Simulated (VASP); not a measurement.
Here is a VASP 6.6.1 calculation.

INCAR

```
SYSTEM = Al2O3
  PREC = Accurate
  ENCUT = 600
  EDIFF = 1E-6
  ISMEAR = 0
  SIGMA = 0.05
  LREAL = .FALSE.
  LASPH = .TRUE.
  NELM = 120
  ALGO = Normal
  ISIF = 2
  LWAVE = .FALSE.
  LCHARG = .FALSE.
  GGA = PE
  NBANDS = 35
  GGA_COMPAT = .FALSE.
```

The input KPOINTS:

```
Automatic mesh
0
G
  6 4 8
  0 0 0
```

The input POSCAR:

```
Al2O3
1.0
    4.8322264209      0.2565892637     -0.1912528524
    0.5283807577     10.2709553995      0.0625654165
   -0.1228043931      0.0195088563      2.8995729717
Al O
4 6
Direct
    0.4096112323      0.3126416615      0.6259652469
    0.5817737743      0.6336029643      0.2264663135
    0.9524273814      0.1701163293     -0.1359221889
    0.0152816552      0.8508241149     -0.0240756188
    0.7902740022      0.2555205517      0.5446205520
   -0.1800337744     -0.0339462743     -0.1461186020
    0.8396496409      0.7493157274      0.0214667996
    0.2404872803      0.2746867599      0.2109400758
    0.3790440920      0.7857348522      0.5901580188
    0.4714847159      0.5015033132      0.5864994031
```

Potentials or basis: VASP PAW PBE potentials, release 64 (Al, O).

Command:

```bash
$ cat potpaw_PBE.64/Al/POTCAR potpaw_PBE.64/O/POTCAR > POTCAR
$ mpirun -np 1 vasp_std > vasp.out
```

(1) Predict the band gap on the k mesh.

(2) Predict the largest force.

(3) Estimate the pressure.

Answers

(1) zero (filled and empty bands overlap).

(2) 19.727 eV/Å.

(3) 16.7 GPa.

Caveat: the cell differs from its parent crystal (atoms moved at random and the cell strained at random); the stress differs along the axes, from 13 to 20 GPa; semilocal functionals underestimate gaps, and a narrow one can read as zero; forces of over 1 eV/Å act on the atoms, so gaps and moduli don't describe the material at rest.

The PBE single point behind this (10 atoms in its input) took 10 min on one MPI rank of Intel Xeon 8259CL. The host was shared with other jobs, which can slow a run.
